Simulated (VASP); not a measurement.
# CoW3: single point with PBE

Crystal: CoW3.

```
CELL_PARAMETERS angstrom
3.80173 0.00000 0.00000
0.00000 3.80173 0.00000
0.00000 0.00000 3.89921
ATOMIC_POSITIONS crystal
Co 0.00000 0.00000 0.00000
W 0.00000 0.50000 0.50000
W 0.50000 0.00000 0.50000
W 0.50000 0.50000 0.00000
```

This cell differs from its parent crystal: strain -0.025 along x and y, +0.000 along z.

```json
{
 "Program": "VASP 6.6.1",
 "Task": "single point",
 "Functional": "PBE",
 "Potentials or basis": "VASP PAW PBE potentials, release 64 (Co, W_sv)",
 "Cutoff": "520 eV",
 "k mesh": "12 × 12 × 12",
 "Occupations": "gaussian, width 0.15 eV",
 "Spin": "no spin polarisation"
}
```

```json
{
 "Pressure": "16.2 GPa",
 "Band gap on the k mesh": "zero (an odd number of electrons rules out a gap without spin polarisation)"
}
```

Stress tensor (GPa, compression positive):
```
16.66  0.00  0.00
 0.00 16.66  0.00
 0.00  0.00 15.43
```

Levels at points of the mesh, in eV from the Fermi level:
```tsv
k point	band 21	band 22	band 23	band 24	band 25	band 26	band 27	band 28	band 29	band 30
(0.00, 0.00, 0.00)	-1.06	-1.06	0.33	0.51	2.92	3.05	3.05	3.12	3.44	3.44
(0.50, 0.00, 0.00)	-2.08	-1.96	-1.05	0.19	0.22	0.23	0.77	1.00	1.81	1.91
(0.50, 0.50, 0.00)	-2.16	-2.16	-2.14	-1.88	-0.99	0.62	0.62	1.12	1.12	1.23
(0.00, 0.00, 0.50)	-2.02	-2.02	-1.16	-0.19	0.33	0.33	0.52	1.10	1.86	2.07
(0.50, 0.00, 0.50)	-2.15	-2.05	-2.05	-1.91	-1.01	0.58	0.58	1.00	1.02	1.11
(0.50, 0.50, 0.50)	-1.35	-0.94	-0.94	-0.66	0.55	0.55	0.58	1.34	2.57	2.57
```

Run time: 12 min on 1 thread of AMD EPYC 7R43 64-Core Processor (Zen 3), on a shared host, peak memory 0.36 GiB.

Caveat: the cell differs from its parent crystal (strain -0.025 along x and y, +0.000 along z); the cell stands under pressure; spin-orbit coupling is left out, which moves the levels of the heavy elements; the run has no spin polarisation. Spin polarisation is off, so any magnetic state and its effect on volume and gap are missing.
